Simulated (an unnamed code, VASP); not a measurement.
# One calculation of AlRu4, two programs

```xyz
5
Lattice="5.7658 0.0000 0.0000 0.0000 5.7658 0.0000 0.0000 0.0000 2.5739" Properties=species:S:1:pos:R:3 pbc="T T T"
Al    2.8829    2.8829    1.2869
Ru    1.6747    0.0000    1.2869
Ru    4.0911    0.0000    1.2869
Ru    0.0000    1.6747    1.2869
Ru    0.0000    4.0911    1.2869
```

Alike in both runs: functional PBE; k mesh 4 × 4 × 5; occupations gaussian, width 0.2 eV; no spin polarisation.

The unnamed code relaxed the structure, and its values are those at the end. VASP's run is a single point on that final structure, the one shown.

|  | VASP | unnamed code |
| --- | --- | --- |
| version | VASP 6.6.1 | unnamed code |
| potentials or method | VASP PAW PBE potentials, release 64 (Al, Ru_pv) | scalar-relativistic, plane waves, PAW |
| plane-wave cutoff (eV) | 500 | 420 |
| valence electrons in the cell | 59 | 67 |

|  | VASP | unnamed code | unnamed code less VASP |
| --- | --- | --- | --- |
| gap on the k mesh at the Fermi level (eV) | none | none | - |
| pressure (GPa) | 0.5 | 0.3 | -0.17 |
| rms of the force components (eV/Å) | 0.024 | 0.012 | -0.0127 |

A gap of «none» marks a metal or a gap that the smearing closes. VASP's potentials hold 59 valence electrons a cell and the unnamed code's 67, so a difference there can come from the potentials and not from the codes.

The k mesh is coarse, so the values compare programs but aren't converged.

How long it took:

|  | unnamed code | VASP |
| --- | --- | --- |
| wall time | 42 s | not given |
| run on | 1 thread | 1 core |
| processor | Arm Neoverse V2 | Intel Xeon (Emerald Rapids) |
| launch command | `dft run input.yaml --threads 1 --pin off --max-ram 2560MiB --backend cpu --events-out ev --progress --plain --runs-dir out` | `mpirun -np 1 vasp_std > vasp.out` |

Each run was timed once on a host shared with other jobs, which can slow it. The unnamed code's time covers its whole relaxation, of 15 steps. The unnamed code was a development build.
